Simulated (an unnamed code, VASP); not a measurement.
**AgCl in VASP and in the unnamed code**

```
CELL_PARAMETERS angstrom
1.87713 -5.57506 0.00000
1.87713 5.57506 0.00000
0.00000 0.00000 3.93707
ATOMIC_POSITIONS crystal
Ag 0.39656 0.60344 0.75000
Ag 0.60344 0.39656 0.25000
Cl 0.86545 0.13455 0.25000
Cl 0.13455 0.86545 0.75000
```

Change from the starting cell: volume scaled by 1.01.

Alike in both runs: task single point; functional PBE; k mesh 9 × 9 × 8; occupations fermi-dirac, width 0.03 eV; no spin polarisation.

|  | VASP | unnamed code |
| --- | --- | --- |
| version | VASP 6.6.1 | unnamed code |
| potentials or method | VASP PAW PBE potentials, release 64 (Ag, Cl), cutoff 520 eV | all-electron LAPW, scalar-relativistic |

The unnamed code gave:

```
pressure (GPa)                                                : 1.2
traceless stress, the component that is largest in VASP (GPa) : 0.19
rms of the force components (eV/Å)                            : 0.008
```

Task: Which values does VASP return?

Result: Pressure (GPa): 1.0; traceless stress, the component that is largest in VASP (GPa): 0.24; rms of the force components (eV/Å): 0.008.

Atom by atom the forces differ by 0.002 eV/Å (rms over components). The unnamed code ran all-electron here, and VASP with PAW potentials.

Run times:

- unnamed code: 74 s of wall time on 1 thread of an Intel Xeon Platinum 8488C (Sapphire Rapids), started by `dft run input.yaml --threads 1 --pin off --max-ram 6144MiB --backend cpu --events-out ev --progress --plain --runs-dir out`.

Each run was timed once on a host shared with other jobs, which can slow it. A time includes anything else that the run computed. The unnamed code was a development build. These times show the scale of the cost.
